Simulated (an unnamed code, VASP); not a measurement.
**One calculation of Ti4W, two programs**

```
Ti W
1.0
     2.29308    1.32391    4.62728
    -2.29308    1.32391    4.62728
     0.00000   -2.64782    4.62728
Ti W
4 1
Cartesian
  0.0000 0.0000 12.4548
  0.0000 0.0000 1.4271
  0.0000 0.0000 4.3901
  0.0000 0.0000 9.4917
  0.0000 0.0000 6.9409
```

Alike in both runs: functional PBE; k mesh 12 × 12 × 12; occupations gaussian, width 0.1 eV; no spin polarisation.

The unnamed code relaxed the structure, and its values are those at the end. VASP's run is a single point on that final structure, the one shown.

|  | VASP | unnamed code |
| --- | --- | --- |
| version | VASP 6.6.1 | unnamed code |
| potentials or method | VASP PAW PBE potentials, release 64 (Ti_sv, W_sv) | scalar-relativistic, plane waves, PAW |
| plane-wave cutoff (eV) | 520 | 420 |
| valence electrons in the cell | 62 | 62 |

VASP gave:

| Item | Value |
| --- | --- |
| gap on the k mesh at the Fermi level (eV) | none |
| pressure (GPa) | -0.1 |
| rms of the force components (eV/Å) | 0.010 |

Q: Which values does the unnamed code return?

A: gap on the k mesh at the Fermi level (eV): none; pressure (GPa): 0.0; rms of the force components (eV/Å): 0.002.

A gap of «none» marks a metal or a gap that the smearing closes.

Neither program's run includes spin-orbit coupling.

Run times:

- unnamed code: 155 s of wall time on 1 thread of an Intel Xeon Platinum 8223CL (Skylake/Cascade Lake), started by `dft run input.yaml --threads 1 --pin off --max-ram 2560MiB --backend cpu --events-out ev --progress --plain --runs-dir out`.

Each time is that of a single run on a shared host, so it is rough. The unnamed code's time covers its whole relaxation, of 5 steps. The unnamed code was a development build.
